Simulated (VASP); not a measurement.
LaAgSeO: single point with PBE

The system is LaAgSeO.

```
CELL_PARAMETERS angstrom
4.17562 -0.01195 0.01327
-0.01195 4.17749 0.00409
0.02956 0.00911 9.30864
ATOMIC_POSITIONS crystal
La 0.24035 0.26613 0.14699
La 0.73509 0.76752 0.86408
Se 0.22018 0.24569 0.69418
Se 0.75012 0.75154 0.30437
O 0.73255 0.23385 0.00954
O 0.28232 0.73021 0.99912
Ag 0.76993 0.26010 0.48719
Ag 0.28143 0.74438 0.50168
```

* Program: VASP 6.6.1
* Task: single point
* Functional: PBE
* Potentials or basis: VASP PAW PBE potentials, release 64 (La, Se, O, Ag)
* Cutoff: 520 eV
* k mesh: 4 × 4 × 2
* Occupations: methfessel-paxton, width 0.15 eV
* Spin: no spin polarisation

| Property | Result |
| --- | --- |
| Pressure | -1.6 GPa |
| Largest force | 1.945 eV/Å |
| Band gap on the k mesh | 1.31 eV |

Forces on the atoms (eV/Å):
```
La   0.306 -0.260 -1.903
La   0.169 -0.328  1.359
Se   0.236  0.014 -0.025
Se  -0.014  0.077 -0.124
O    0.606  0.236 -0.006
O   -1.140  0.280  0.274
Ag   0.005 -0.163  0.254
Ag  -0.167  0.144  0.170
```

Stress tensor (GPa, compression positive):
```
-1.79  0.26 -0.11
 0.26 -1.18 -0.19
-0.11 -0.19 -1.81
```

Levels at points of the mesh, in eV from the valence-band top:
| k point | band 30 | band 31 | band 32 | band 33 | band 34 | band 35 | band 36 | band 37 | band 38 | band 39 |
| --- | --- | --- | --- | --- | --- | --- | --- | --- | --- | --- |
| (0.00, 0.00, 0.00) | -1.50 | -1.48 | -0.64 | -0.12 | 0.00 | 1.31 | 2.26 | 2.73 | 2.87 | 3.29 |
| (0.50, 0.00, 0.00) | -1.95 | -1.00 | -0.95 | -0.81 | -0.68 | 1.95 | 2.26 | 2.90 | 3.03 | 3.32 |
| (0.00, 0.50, 0.00) | -1.98 | -1.07 | -1.00 | -0.86 | -0.78 | 2.17 | 2.29 | 2.97 | 3.11 | 3.33 |
| (0.50, 0.50, 0.00) | -1.78 | -1.66 | -1.61 | -1.54 | -1.49 | 2.68 | 2.87 | 3.21 | 3.24 | 3.38 |
| (0.00, 0.00, 0.50) | -1.41 | -1.05 | -1.00 | -0.34 | -0.22 | 1.88 | 2.17 | 2.76 | 2.83 | 3.28 |
| (0.50, 0.00, 0.50) | -1.78 | -0.99 | -0.78 | -0.73 | -0.60 | 2.03 | 2.23 | 2.87 | 3.04 | 3.31 |
| (0.00, 0.50, 0.50) | -1.79 | -1.09 | -0.95 | -0.78 | -0.72 | 2.24 | 2.33 | 2.94 | 3.09 | 3.30 |
| (0.50, 0.50, 0.50) | -1.72 | -1.67 | -1.55 | -1.54 | -1.43 | 2.68 | 2.92 | 3.27 | 3.29 | 3.33 |

Run time: 110 s on 1 thread of Intel(R) Xeon(R) Platinum 8559C (Emerald Rapids), on a shared host, peak memory 0.36 GiB.

Caveat: spin-orbit coupling is left out, which moves the levels of the heavy elements; forces of over 1 eV/Å act on the atoms, so gaps and moduli don't describe the material at rest.
